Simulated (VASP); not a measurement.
Here is a VASP 6.6.1 calculation.

The input INCAR:

```
ALGO = Normal
EDIFF = 1E-6
ENCUT = 520
GGA = CA
ISIF = 2
ISMEAR = -1
LASPH = True
LCHARG = False
LREAL = False
LWAVE = False
NBANDS = 24
NELM = 60
PREC = Accurate
SIGMA = 0.05
```

File KPOINTS:

```
k-points
0
Gamma
  11 11 7
```

POSCAR

```
NiS
1.0
    3.4250000000      0.0000000000      0.0000000000
   -1.7125000000      2.9661370080      0.0000000000
    0.0000000000      0.0000000000      5.3400000000
Ni S
2 2
Direct
    0.0000000000      0.0000000000      0.0000000000
    0.0000000000      0.0000000000      0.5000000000
    0.3333333333      0.6666666667      0.2500000000
    0.6666666667      0.3333333333      0.7500000000
```

Potentials or basis: VASP PAW LDA potentials, release 64 (Ni, S).

Run with:

```console
$ cat potpaw_LDA.64/Ni/POTCAR potpaw_LDA.64/S/POTCAR > POTCAR
$ mpirun -np 1 vasp_std > vasp.out
```

Estimate the pressure.

-12.3 GPa.

Estimate the band gap on the k mesh.

zero (bands 16 and 17 overlap by 0.56 eV).

Stress tensor (GPa, compression positive):
```
-10.60   0.00   0.00
  0.00 -10.60   0.00
  0.00   0.00 -15.84
```

Caveat: the cell stands under tension; the run has no spin polarisation. With open d or f shells a metallic result of LDA can be an artefact of self-interaction; +U or a hybrid may open a gap.

Timing: the LDA single point behind this (4 atoms in its input) took 41 s of wall time on one MPI rank of Intel Xeon 6975P-C (Granite Rapids). The host was shared with other jobs.
